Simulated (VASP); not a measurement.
A run of VASP 6.6.1:

File POSCAR:

```
InP3
1.0
    3.7197761405      2.1476137560      3.3064569522
   -3.7197761405      2.1476137560      3.3064569522
    0.0000000000     -4.2952275120      3.3064569522
In P
2 6
Direct
    0.2717834272      0.2717834272      0.2717834272
    0.7282165728      0.7282165728      0.7282165728
    0.7967049091      0.2435893408      0.7967049091
    0.7967049091      0.7967049091      0.2435893408
    0.2435893408      0.7967049091      0.7967049091
    0.2032950909      0.7564106592      0.2032950909
    0.7564106592      0.2032950909      0.2032950909
    0.2032950909      0.2032950909      0.7564106592
```

Contents of INCAR.step1:

```
SYSTEM = InP3
ALGO = Normal
EDIFF = 1E-4
ENCUT = 520
GGA = PE
ISMEAR = 0
LASPH = .True.
LCHARG = .False.
LREAL = .False.
LWAVE = .True.
NBANDS = 38
NELM = 60
PREC = Accurate
SIGMA = 0.1
```

File INCAR.step2:

```
SYSTEM = InP3
ALGO = Normal
EDIFF = 1E-6
ENCUT = 520
ISIF = 2
ISMEAR = 0
ISTART = 1
LASPH = .True.
LCHARG = .False.
LMIXTAU = .True.
LREAL = .False.
LWAVE = .False.
METAGGA = R2SCAN
NBANDS = 38
NELM = 60
PREC = Accurate
SIGMA = 0.1
```

Contents of KPOINTS:

```
k-points
0
Gamma
  6 6 6
  0 0 0
```

Potentials or basis: VASP PAW PBE potentials, release 64 (In_d, P).

Launch:

```bash
$ cat potpaw_PBE.64/In_d/POTCAR potpaw_PBE.64/P/POTCAR > POTCAR
$ cp INCAR.step1 INCAR
$ mpirun -np 1 vasp_std > vasp.out
$ cp INCAR.step2 INCAR
$ mpirun -np 1 vasp_std > vasp.out
```

Hardware: 1 thread of Intel(R) Xeon(R) 6975P-C (Granite Rapids), on a shared host.

Q: How long does it take, and how much memory?

A: Run time: 3.7 min on 1 thread of Intel(R) Xeon(R) 6975P-C (Granite Rapids), with other jobs on the host, peak memory 0.34 GiB. Counts: k points 32.
